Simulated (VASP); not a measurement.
Input of a VASP 6.6.1 run:

Contents of INCAR:

```
  PREC = Accurate
  ENCUT = 600
  EDIFF = 1E-6
  ISMEAR = 0
  SIGMA = 0.1
  LREAL = False
  LASPH = True
  NELM = 200
  ALGO = Normal
  ISIF = 2
  LWAVE = False
  LCHARG = False
  GGA = PE
  NBANDS = 24
  GGA_COMPAT = False
  LMAXMIX = 6
```

KPOINTS

```
Automatic mesh
0
Gamma
  10 10 12
```

File POSCAR:

```
HoMoN2
1.0
    4.0555618340      0.0000000000      0.0000000000
    0.0000000000      4.0555618340      0.0000000000
    0.0000000000      0.0000000000      3.4195989258
Ho Mo N
1 1 2
Direct
    0.5000000000      0.5000000000      0.0000000000
    0.0000000000      0.0000000000      0.5000000000
    0.5000000000      0.0000000000      0.5000000000
    0.0000000000      0.5000000000      0.5000000000
```

Potentials or basis: VASP PAW PBE potentials, release 64 (Ho_3, Mo_sv, N), 4f in core.

Command:

```sh
$ cat potpaw_PBE.64/Ho_3/POTCAR potpaw_PBE.64/Mo_sv/POTCAR potpaw_PBE.64/N/POTCAR > POTCAR
$ mpirun -np 1 vasp_std > vasp.out
```

**Question.** What does it give for the band gap on the k mesh?

**Answer.** Zero (an odd number of electrons rules out a gap without spin polarisation).

**Question.** Predict the pressure.

**Answer.** -13.8 GPa.

Stress tensor (GPa, compression positive):
```
-13.77   0.00   0.00
  0.00 -13.77   0.00
  0.00   0.00 -13.90
```

Caveat: the cell stands under tension; spin-orbit coupling is left out, which moves the levels of the heavy elements; the 4f electrons are frozen in the core, so they carry no moment and show no levels; the run has no spin polarisation. With open d or f shells a metallic result of PBE can be an artefact of self-interaction; +U or a hybrid may open a gap.

Cost: the PBE single point behind this (4 atoms in its input) took 4.2 min of wall time on one MPI rank of AMD EPYC 7R43 (Zen 3). The host was shared, so the time is rough.
